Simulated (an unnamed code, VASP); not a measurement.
# One calculation of LuSc, two programs

The input INCAR:

```
ALGO     = Normal         # electronic algorithm
EDIFF    = 1E-6           # SCF threshold, eV
EDIFFG   = -0.08          # ionic threshold
ENCUT    = 600            # plane-wave cutoff, eV
GGA      = PE             # functional
IBRION   = 2              # ionic algorithm
ISIF     = 3              # what is computed and relaxed
ISMEAR   = 0              # smearing method
LASPH    = True           # aspherical terms in the spheres
LCHARG   = False          # write CHGCAR
LREAL    = False          # projectors in reciprocal space
LWAVE    = False          # write WAVECAR
NELM     = 60             # most SCF steps
NSW      = 36             # ionic steps
PREC     = Accurate       # precision mode
SIGMA    = 0.2            # smearing width, eV
```

File KPOINTS:

```
k-points
0
Gamma
  4 7 7
```

File POSCAR:

```
LuSc
1.0
    5.2626238200      0.0000000000      0.0000000000
    0.0000000000      1.5877244800      2.7624141200
    0.0000000000     -1.5877244800      2.7624141200
Lu Sc
1 1
Direct
    0.0000000000      0.8194260000      0.8194260000
    0.5000000000      0.0305650600      0.0305650600
```

Input for the unnamed code:

```yaml
crystal:
  lattice:
    - [5.26262382, 0.0, 0.0]
    - [0.0, 1.58772448, 2.76241412]
    - [0.0, -1.58772448, 2.76241412]
  atoms:
    - { symbol: Lu, position: [0.0, 0.819426, 0.819426] }
    - { symbol: Sc, position: [0.5, 0.03056506, 0.03056506] }
basis:
  ecutwfc: 420
kpoints:
  mp_grid: { grid: [4, 7, 7] }
hamiltonian:
  xc: pbe
scf:
  occupations: { method: gaussian, width: 0.2 }
  lower_state_search: "off"
output:
  forces: true
  stress: true
  eigenvalues: true
relax:
  adjacent_minimum: "off"
  f_tol: 0.08
  max_steps: 16
  cell: { stress_tol: 0.8 }
```

Alike in both runs: task relaxation of cell and atoms; functional PBE; k mesh 4 × 7 × 7; occupations gaussian, width 0.2 eV; no spin polarisation.

|  | VASP | unnamed code |
| --- | --- | --- |
| version | VASP 6.6.1 | unnamed code |
| potentials or method | VASP PAW PBE potentials, release 64 (Lu, Sc_sv), cutoff 600 eV | scalar-relativistic, plane waves, PAW |
| valence electrons in the cell | 36 | 36 |

```tsv
	VASP	unnamed code	unnamed code less VASP
gap on the k mesh at the Fermi level, each at its own relaxed structure (eV)	none	none	-
relaxed volume (Å³/atom)	26.96	26.82	-0.142
relaxed cell length with the largest relative difference (Å)	5.321	5.303	-0.0178
```

A gap of «none» marks a metal or a gap that the smearing closes.

Spin-orbit coupling is off throughout. Noted on VASP's run: the volume moved by over 15 %.

Run times:

- unnamed code: 48 s of wall time on 1 thread of an Intel Xeon at 2.7 GHz, started by `dft run input.yaml --threads 1 --pin off --max-ram 2560MiB --backend cpu --events-out ev --progress --plain --runs-dir out`.

Each run was timed once on a host shared with other jobs, which can slow it. The unnamed code's time covers its whole relaxation, of 6 steps. The unnamed code was a development build.
